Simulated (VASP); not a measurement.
# BaGaGeHIr (P1) in VASP: a series of runs

The runs below take BaGaGeHIr through single point, with PBE.

Everything below comes from runs of VASP 6.6.1. Logs are shortened: lines on timing, memory, paths and dates and some standing lists are left out, and cuts for length are marked.

**1. The cell of the first run**

The typed cell holds 5 atoms: a = 4.412 Å, b = 4.421 Å, c = 5.263 Å, α = 89.90°, β = 89.55°, γ = 59.87°.

**2. Single point, PBE**

The input, INCAR:

```
SYSTEM = BaGaGeHIr
ALGO = Normal ; EDIFF = 1E-6
ENCUT = 410 ; GGA = PE
GGA_COMPAT = .FALSE. ; ISIF = 2
ISMEAR = -1 ; LASPH = .TRUE.
LCHARG = .TRUE. ; LELF = .TRUE.
LREAL = .FALSE. ; LVHAR = .TRUE.
LWAVE = .FALSE. ; NBANDS = 32
NELM = 120 ; PREC = Accurate
SIGMA = 0.05
```

The input, KPOINTS:

```
k-points
0
G
  4 4 3
  0 0 0
```

The input, POSCAR:

```
BaGaGeHIr
1.0
    2.1991030000      3.8244220000      0.0171330000
   -2.2089240000      3.8300930000      0.0037010000
    0.0160820000      0.0144010000      5.2628500000
Ge Ba Ga H Ir
1 1 1 1 1
Direct
    0.3484292102      0.3275058780      0.4147414924
    0.0068917788      0.9989771796      0.9919746352
    0.6458987439      0.6780264398      0.5590106959
    0.6821151849      0.6092061716      1.0019017545
    0.0346628475      0.8597038595      0.5106526611
```

Potentials or basis: VASP PAW PBE potentials, release 64 (Ge_d, Ba_sv, Ga_d, H, Ir).

Launch:

```sh
$ cat potpaw_PBE.64/Ge_d/POTCAR potpaw_PBE.64/Ba_sv/POTCAR potpaw_PBE.64/Ga_d/POTCAR potpaw_PBE.64/H/POTCAR potpaw_PBE.64/Ir/POTCAR > POTCAR
$ mpirun -np 1 vasp_std > vasp.out
```

OUTCAR:

```text
SYSTEM = BaGaGeHIr
   EDIFF = 1E-6
   ENCUT = 410
   GGA = PE
   ISIF = 2
   ISMEAR = -1
   LASPH = .TRUE.
   LREAL = .FALSE.
   NELM = 120
   PREC = Accurate

 ion  position               nearest neighbor table
   1  0.348  0.328  0.415-   5 2.11   3 2.60   3 2.60   5 2.73   3 2.78   5 3.05   2 3.34   2 3.40
                             2 3.40
   2  0.007  0.999  0.992-   4 2.34   4 2.59   5 2.60   4 2.74   5 2.79   3 3.32   1 3.34   1 3.40
                             1 3.40   3 3.46   3 3.48
   3  0.646  0.678  0.559-   5 2.24   5 2.41   1 2.60   1 2.60   1 2.78   5 3.14   2 3.32   2 3.46
                             2 3.48
   4  0.682  0.609  0.002-   2 2.34   2 2.59   2 2.74
   5  0.035  0.860  0.511-   1 2.11   3 2.24   3 2.41   2 2.60   1 2.73   2 2.79   1 3.05   3 3.14

  Warning from LATTYP: Got some problem with cell dimensions!
  Tried to take original basis but could not verify dimensions!
  LATTYP: Found a triclinic cell.
 ALAT       =     4.4080511126
 B/A-ratio  =     2.0951108970
 C/A-ratio  =     1.0030332575
 COS(alpha) =     0.0001830485
 COS(beta)  =     0.5007050124
 COS(gamma) =     0.7114153590

  Lattice vectors:

 A1 = (  -4.4080270000,   0.0056710000,  -0.0134320000)
 A2 = (  -6.5910480000,  -3.8043500000,   5.2322850000)
 A3 = (  -2.2089240000,   3.8300930000,   0.0037010000)

Analysis of symmetry for initial positions (statically):
=====================================================================
 Subroutine PRICEL returns:
 Original cell was already a primitive cell.

 Routine SETGRP: Setting up the symmetry group for a
 triclinic supercell.

 Subroutine GETGRP returns: Found  1 space group operations
 (whereof  1 operations were pure point group operations)
 out of a pool of  2 trial point group operations.

The static configuration has the point symmetry C_1 .

Analysis of symmetry for dynamics (positions and initial velocities):
=====================================================================
 Subroutine PRICEL returns:
 Original cell was already a primitive cell.

 Routine SETGRP: Setting up the symmetry group for a
 triclinic supercell.

 Subroutine GETGRP returns: Found  1 space group operations
 (whereof  1 operations were pure point group operations)
 out of a pool of  2 trial point group operations.

The dynamic configuration has the point symmetry C_1 .

 Subroutine INISYM returns: Found  1 space group operations
 (whereof  1 operations are pure point group operations),
 and found     1 'primitive' translations

----------------------------------------------------------------------------------------

                                     Primitive cell

  volume of cell :      88.7861

  direct lattice vectors                    reciprocal lattice vectors
     2.199103000  3.824422000  0.017133000     0.227030522  0.130936001 -0.001052037
    -2.208924000  3.830093000  0.003701000    -0.226692191  0.130350082  0.000336033
     0.016082000  0.014401000  5.262850000    -0.000579672 -0.000517923  0.190014304

  length of vectors
     4.411638151  4.421421867  5.262894274     0.262084339  0.261496857  0.190015894

  position of ions in fractional coordinates (direct lattice)
     0.348429210  0.327505878  0.414741492
     0.006891779  0.998977180  0.991974635
     0.645898744  0.678026440  0.559010696
     0.682115185  0.609206172  0.001901754
     0.034662848  0.859703860  0.510652661

  ion indices of the primitive-cell ions
   primitive index   ion index
                 1           1
                 2           2
                 3           3
                 4           4
                 5           5

----------------------------------------------------------------------------------------

 KPOINTS: k-points

Automatic generation of k-mesh.
 Grid dimensions read from file:
 generate k-points for:    4    4    3

 Generating k-lattice:

  Cartesian coordinates                     Fractional coordinates (reciprocal lattice)
     0.056757630  0.032734000 -0.000263009     0.250000000  0.000000000  0.000000000
    -0.056673048  0.032587520  0.000084008    -0.000000000  0.250000000  0.000000000
    -0.000193224 -0.000172641  0.063338101    -0.000000000 -0.000000000  0.333333333

  Length of vectors
     0.065521085  0.065374214  0.063338631

  Shift w.r.t. Gamma in fractional coordinates (k-lattice)
     0.000000000  0.000000000  0.000000000

 Subroutine IBZKPT returns following result:
 ===========================================

 Found     26 irreducible k-points:

 Following reciprocal coordinates:
            Coordinates               Weight
  0.000000  0.000000  0.000000      1.000000
  0.250000 -0.000000  0.000000      2.000000
  0.500000 -0.000000  0.000000      1.000000
 -0.000000  0.250000  0.000000      2.000000
  0.250000  0.250000  0.000000      2.000000
  0.500000  0.250000  0.000000      2.000000
[... 16 lines left out ...]
  0.000000 -0.250000  0.333333      2.000000
  0.250000 -0.250000  0.333333      2.000000
 [... further k-points ...]
   k-points           NKPTS =     26   k-points in BZ     NKDIM =     26   number of bands    NBANDS=     32
   number of dos      NEDOS =    301   number of ions     NIONS =      5
   total plane-waves  NPLWV =  32400
   dimension x,y,z NGX =    30 NGY =   30 NGZ =   36
   dimension x,y,z NGXF=    60 NGYF=   60 NGZF=   72
   ions per type =               1   1   1   1   1
   NGX,Y,Z   is equivalent  to a cutoff of  11.31, 11.28, 11.37 a.u.
   NGXF,Y,Z  is equivalent  to a cutoff of  22.61, 22.56, 22.74 a.u.
 SYSTEM =  BaGaGeHIr
   PREC   = accura    normal or accurate (medium, high low for compatibility)
   ISTART =      0    job   : 0-new  1-cont  2-samecut
   ICHARG =      2    charge: 1-file 2-atom 10-const
   ISPIN  =      1    spin polarized calculation?
   LNONCOLLINEAR =      F non collinear calculations
   LSORBIT =      F    spin-orbit coupling
   LASPH  =      T    aspherical Exc in radial PAW
   ENCUT  =  410.0 eV  30.13 Ry    5.49 a.u.   7.28  7.30  8.69*2*pi/ulx,y,z
   NELM   =    120;   NELMIN=  2; NELMDL= -5     # of ELM steps
   EDIFF  = 0.1E-05   stopping-criterion for ELM
   LREAL  =      F    real-space projection
   EDIFFG = 0.1E-04   stopping-criterion for IOM
   NSW    =      0    number of steps for IOM
   IBRION =     -1    ionic relax: 0-MD 1-quasi-New 2-CG
   NFREE  =      0    steps in history (QN), initial steepest desc. (CG)
   ISIF   =      2    stress and relaxation
   ISYM   =      2    0-nonsym 1-usesym 2-fastsym
   POTIM  = 0.5000    time-step for ionic-motion
   TEBEG  =    0.0;   TEEND  =   0.0 temperature during run
   PSTRESS=    0.0 pullay stress
   NELECT =      47.0000    total number of electrons
   NUPDOWN=      -1.0000    fix difference up-down
   EMIN   =  10.00;   EMAX   =-10.00  energy-range for DOS
   EFERMI =   0.00;   METHOD = LEGACY
   ISMEAR =    -1;   SIGMA  =   0.05  broadening in eV -4-tet -1-fermi 0-gaus
   EFERMI_NEDOS =   21; number of points for ismear=-14 and -15
   IALGO  =     38    algorithm
   IMIX   =      4    mixing-type and parameters
     AMIX     =   0.40;   BMIX     =  1.00
     AMIX_MAG =   1.60;   BMIX_MAG =  1.00
  volume/ion in A,a.u.               =      17.76       119.83
  Fermi-wavevector in a.u.,A,eV,Ry     =   1.324319  2.502599 23.862166  1.753820
  Thomas-Fermi vector in A             =   2.453862
   LORBIT       =      0    0 simple, 1 ext, 2 COOP (PROOUT), +10 PAW based schemes
   GGA     = PE    functional components
   LHFCALC =     F    Hartree Fock is set to
   AEXX    =    0.0000 exact exchange contribution
   IVDW    =     0    specifies the selected vdW correction
   LEPSILON=     F    determine dielectric tensor
   LRPA    =     F    only Hartree local field effects (RPA)
 non-spin polarized calculation
  energy-cutoff  :      410.00
  volume of cell :       88.79
 maximum number of plane-waves:      1699
 NGX is ok and might be reduce to    30
   NGX = 15   NGY = 15   NGZ = 17

 number of electron      46.9999991 magnetization

 Free energy of the ion-electron system (eV)
  ---------------------------------------------------
  ext. energy  EPLUGINS =         0.00000000
  ---------------------------------------------------
  free energy    TOTEN  =       -19.81931017 eV

  energy without entropy =      -19.79043062  energy(sigma->0) =      -19.80487040

 E-fermi :   5.4405     XC(G=0): -10.7740

 val. band max:        5.4300870912   @ k =   0.2500  -0.0000   0.0000
 cond. band min:       5.4470770801   @ k =  -0.2500   0.2500   0.3333
 fundamental gap:      0.0169899888
 Fermi energy:         5.4405109555

 k-point     1 :       0.0000    0.0000    0.0000
  band No.  band energies     occupation
      1     -21.5972      2.00000
      2     -19.1800      2.00000
      3     -19.1500      2.00000
      4     -19.1412      2.00000
      5     -19.1166      2.00000
      6     -19.0999      2.00000
[... 24 lines left out ...]
     31      10.3544      0.00000
     32      10.8464      0.00000

 k-point     2 :       0.2500   -0.0000    0.0000
  band No.  band energies     occupation
      1     -21.5752      2.00000
      2     -19.1804      2.00000
      3     -19.1492      2.00000
      4     -19.1424      2.00000
      5     -19.1169      2.00000
      6     -19.1021      2.00000
[... 24 lines left out ...]
     31      11.3089      0.00000
     32      12.3013      0.00000

 k-point     3 :       0.5000   -0.0000    0.0000
  band No.  band energies     occupation
      1     -21.5530      2.00000
      2     -19.1806      2.00000
      3     -19.1493      2.00000
      4     -19.1431      2.00000
      5     -19.1171      2.00000
      6     -19.1043      2.00000
[... 24 lines left out ...]
     31      12.6250      0.00000
     32      13.3140      0.00000

 k-point     4 :      -0.0000    0.2500    0.0000
  band No.  band energies     occupation
      1     -21.5749      2.00000
      2     -19.1818      2.00000
      3     -19.1495      2.00000
      4     -19.1425      2.00000
      5     -19.1166      2.00000
      6     -19.1024      2.00000
[... 654 lines left out ...]
     31      11.6943      0.00000
     32      12.3890      0.00000

 k-point    23 :       0.0000   -0.2500    0.3333
  band No.  band energies     occupation
      1     -21.5438      2.00000
      2     -19.1819      2.00000
      3     -19.1495      2.00000
      4     -19.1424      2.00000
      5     -19.1165      2.00000
      6     -19.1023      2.00000
[... 24 lines left out ...]
     31      11.5494      0.00000
     32      11.8607      0.00000

 k-point    24 :       0.2500   -0.2500    0.3333
  band No.  band energies     occupation
      1     -21.5222      2.00000
      2     -19.1823      2.00000
      3     -19.1496      2.00000
      4     -19.1432      2.00000
      5     -19.1165      2.00000
      6     -19.1045      2.00000
[... 24 lines left out ...]
     31      11.5491      0.00000
     32      12.0253      0.00000

 [... further k-points ...]
[... 5 lines left out ...]
  --------------------------------------------------------------------------------------
  -------------------------------------------------------------------------------------
  Total       16.7871841     14.1360937     17.1175164     -2.8665952      1.1394150     -3.8140249
  in kB      302.9308613    255.0909673    308.8918285    -51.7287559     20.5611598    -68.8254713
  external PRESSURE =     288.9712190 kB  Pullay stress =       0.0000000 kB

 VOLUME and BASIS-vectors are now :
 -----------------------------------------------------------------------------
  energy-cutoff  :      410.00
  volume of cell :       88.79
      direct lattice vectors                 reciprocal lattice vectors
     2.199103000  3.824422000  0.017133000     0.227030522  0.130936001 -0.001052037
    -2.208924000  3.830093000  0.003701000    -0.226692191  0.130350082  0.000336033
     0.016082000  0.014401000  5.262850000    -0.000579672 -0.000517923  0.190014304

 POSITION                                       TOTAL-FORCE (eV/Angst)
 -----------------------------------------------------------------------------------
      0.04947      2.59289      2.18990         5.881778     -3.010706     -1.805090
     -2.17556      3.86682      5.22443        -0.161621      0.229079      1.494027
     -0.06832      5.07514      2.95556         0.563873     -2.238430      1.026397
      0.15438      4.94204      0.02395        -0.621433      0.375202     -0.588222
     -1.81458      3.43266      2.69126        -5.662596      4.644856     -0.127111
 -----------------------------------------------------------------------------------
    total drift:                               -0.000208      0.000340     -0.000046

  FREE ENERGIE OF THE ION-ELECTRON SYSTEM (eV)
  ---------------------------------------------------
  free  energy   TOTEN  =       -19.8193101722 eV

  energy  without entropy=      -19.7904306207  energy(sigma->0) =      -19.80487040
```

Wall time 1.8 min (1 thread of Intel Xeon 8481C, shared host); peak memory 0.22 GiB.

Results:

| Property | Result |
| --- | --- |
| Free energy | -19.8193 eV |
| Pressure | 28.9 GPa |
| Largest force | 7.325 eV/Å |
| Band gap on the k mesh | zero (an odd number of electrons rules out a gap without spin polarisation) |

Forces on the atoms (eV/Å):
```
Ge   5.882 -3.011 -1.805
Ba  -0.162  0.229  1.494
Ga   0.564 -2.238  1.026
H   -0.621  0.375 -0.588
Ir  -5.663  4.645 -0.127
```

Caveat: the k points lie up to 0.41 Å⁻¹ apart, too coarse for converged energies and pressures of a metal; spin-orbit coupling is left out, which moves the levels of the heavy elements; forces of over 1 eV/Å act on the atoms, so gaps and moduli don't describe the material at rest.

**3. Single point, PBE**

The input, INCAR:

```
PREC = Accurate
ENCUT = 410
EDIFF = 1E-6
ISMEAR = -1
SIGMA = 0.05
LREAL = False
LASPH = True
NELM = 120
ALGO = Normal
ISIF = 2
LWAVE = False
LCHARG = True
GGA = PE
LELF = True
LVHAR = True
NBANDS = 32
GGA_COMPAT = False
```

The input, KPOINTS:

```
regular mesh
0
Gamma
  4 4 3
```

The input, POSCAR:

```
BaGaGeHIr
1.0
    2.1991030000      3.8244220000      0.0171330000
   -2.2089240000      3.8300930000      0.0037010000
    0.0160820000      0.0144010000      5.2628500000
Ge Ba Ga H Ir
1 1 1 1 1
Direct
    0.3354721620      0.3412668421      0.4226887194
    0.0087937663      0.9990808429      0.9909995037
    0.6503723933      0.6799265205      0.5564685981
    0.6970683551      0.6348439986      0.9483294356
    0.0355498251      0.8529314780      0.5095190297
```

Potentials or basis: VASP PAW PBE potentials, release 64 (Ge_d, Ba_sv, Ga_d, H, Ir).

Launch:

```sh
$ cat potpaw_PBE.64/Ge_d/POTCAR potpaw_PBE.64/Ba_sv/POTCAR potpaw_PBE.64/Ga_d/POTCAR potpaw_PBE.64/H/POTCAR potpaw_PBE.64/Ir/POTCAR > POTCAR
$ mpirun -np 1 vasp_std > vasp.out
```

OUTCAR:

```text
PREC = Accurate
   ENCUT = 410
   EDIFF = 1E-6
   ISMEAR = -1
   LREAL = False
   LASPH = True
   NELM = 120
   ISIF = 2
   GGA = PE

 ion  position               nearest neighbor table
   1  0.335  0.341  0.423-   5 2.02   3 2.60   3 2.63   3 2.70   5 2.78   5 3.08   2 3.39   2 3.42
                             2 3.43
   2  0.009  0.999  0.991-   4 2.44   4 2.60   5 2.60   4 2.64   5 2.79   3 3.34   1 3.39   1 3.42
                             1 3.43   3 3.47   3 3.47
   3  0.650  0.680  0.556-   5 2.20   5 2.44   1 2.60   1 2.63   1 2.70   2 3.34   2 3.47   2 3.47

   4  0.697  0.635  0.948-   2 2.44   2 2.60   2 2.64
[... 1052 lines left out ...]
  -------------------------------------------------------------------------------------
  Total       21.2069564     17.5353139     17.2725554     -4.5254590      0.8662314     -4.9149774
  in kB      382.6872655    316.4311369    311.6895633    -81.6635593     15.6314614    -88.6925603
  external PRESSURE =     336.9359885 kB  Pullay stress =       0.0000000 kB

 VOLUME and BASIS-vectors are now :
 -----------------------------------------------------------------------------
  energy-cutoff  :      410.00
  volume of cell :       88.79
      direct lattice vectors                 reciprocal lattice vectors
     2.199103000  3.824422000  0.017133000     0.227030522  0.130936001 -0.001052037
    -2.208924000  3.830093000  0.003701000    -0.226692191  0.130350082  0.000336033
     0.016082000  0.014401000  5.262850000    -0.000579672 -0.000517923  0.190014304

 POSITION                                       TOTAL-FORCE (eV/Angst)
 -----------------------------------------------------------------------------------
     -0.00930      2.59616      2.23156         9.387821     -4.382651     -2.660561
     -2.17162      3.87447      5.21933        -0.536862      0.534370      1.487682
     -0.06272      5.09949      2.94227        -0.021067     -3.247257      1.503451
      0.14585      5.11105      5.00521        -0.412464     -0.107082     -0.490563
     -1.79769      3.41010      2.68529        -8.417428      7.202619      0.159991
 -----------------------------------------------------------------------------------
    total drift:                               -0.001897      0.001782     -0.000564

  FREE ENERGIE OF THE ION-ELECTRON SYSTEM (eV)
  ---------------------------------------------------
  free  energy   TOTEN  =       -19.1304580815 eV

  energy  without entropy=      -19.1029586054  energy(sigma->0) =      -19.11670834
```

OSZICAR:

```text
N       E                     dE             d eps       ncg     rms          rms(c)
DAV:   1     0.434393265763E+03    0.43439E+03   -0.19012E+04  1952   0.240E+03
DAV:   2     0.445953795911E+02   -0.38980E+03   -0.36446E+03  1672   0.670E+02
DAV:   3    -0.168946422210E+02   -0.61490E+02   -0.60172E+02  1976   0.169E+02
DAV:   4    -0.200309273813E+02   -0.31363E+01   -0.31275E+01  2232   0.439E+01
DAV:   5    -0.201423870245E+02   -0.11146E+00   -0.11144E+00  2392   0.710E+00    0.193E+01
DAV:   6    -0.193523112223E+02    0.79008E+00   -0.71513E-01  2432   0.126E+01    0.114E+01
DAV:   7    -0.191451649097E+02    0.20715E+00   -0.90728E-01  2136   0.618E+00    0.129E+00
DAV:   8    -0.191304743157E+02    0.14691E-01   -0.13646E-01  1944   0.315E+00    0.813E-01
DAV:   9    -0.191298148471E+02    0.65947E-03   -0.18287E-02  2336   0.872E-01    0.217E-01
DAV:  10    -0.191302443553E+02   -0.42951E-03   -0.19428E-03  1952   0.409E-01    0.112E-01
DAV:  11    -0.191304466248E+02   -0.20227E-03   -0.42728E-04  1944   0.161E-01    0.177E-02
DAV:  12    -0.191304560016E+02   -0.93768E-05   -0.41117E-05  2232   0.453E-02    0.115E-02
DAV:  13    -0.191304578169E+02   -0.18152E-05   -0.80141E-06  1760   0.168E-02    0.327E-03
DAV:  14    -0.191304580815E+02   -0.26469E-06   -0.72139E-07  1384   0.729E-03
   1 F= -.19130458E+02 E0= -.19116708E+02  d E =-.274995E-01
```

stdout:

```text
POSCAR found type information on POSCAR GeBaGaH Ir
 POSCAR found :  5 types and       5 ions
 scaLAPACK will be used
 LDA part: xc-table for (Slater+PW92), standard interpolation
 POSCAR, INCAR and KPOINTS ok, starting setup
 FFT: planning ... GRIDC
 FFT: planning ... GRID_SOFT
 FFT: planning ... GRID
 WAVECAR not read
 entering main loop
```

Run time: 66 s. Hardware: 1 thread of Intel Xeon 8481C, shared host; peak memory 0.22 GiB.

Results:

```yaml
Free_energy: -19.1305 eV
Pressure: 33.7 GPa
Largest_force: 11.080 eV/Å
Band_gap_on_the_k_mesh: zero (an odd number of electrons rules out a gap without spin polarisation)
```

Forces on the atoms (eV/Å):
```
Ge   9.388 -4.383 -2.661
Ba  -0.537  0.534  1.488
Ga  -0.021 -3.247  1.503
H   -0.412 -0.107 -0.491
Ir  -8.417  7.203  0.160
```

Levels at points of the mesh, in eV from the Fermi level:
| k point | band 20 | band 21 | band 22 | band 23 | band 24 | band 25 | band 26 | band 27 |
| --- | --- | --- | --- | --- | --- | --- | --- | --- |
| (0.00, 0.00, 0.00) | -3.17 | -2.89 | -2.08 | -0.34 | 1.45 | 1.59 | 2.70 | 3.06 |
| (0.50, 0.00, 0.00) | -3.45 | -2.90 | -2.71 | -1.08 | 0.11 | 1.73 | 1.94 | 2.86 |
| (0.00, 0.50, 0.00) | -3.38 | -2.89 | -2.57 | -1.55 | 0.22 | 0.91 | 2.55 | 2.79 |
| (0.50, 0.50, 0.00) | -3.49 | -2.91 | -2.50 | -1.12 | -0.33 | 1.73 | 1.89 | 2.88 |

Caveat: the k points lie up to 0.41 Å⁻¹ apart, too coarse for converged energies and pressures of a metal; spin-orbit coupling is left out, which moves the levels of the heavy elements; forces of over 1 eV/Å act on the atoms, so gaps and moduli don't describe the material at rest.

The gap in the log of VASP goes by the Fermi energy; the results here count the filled bands.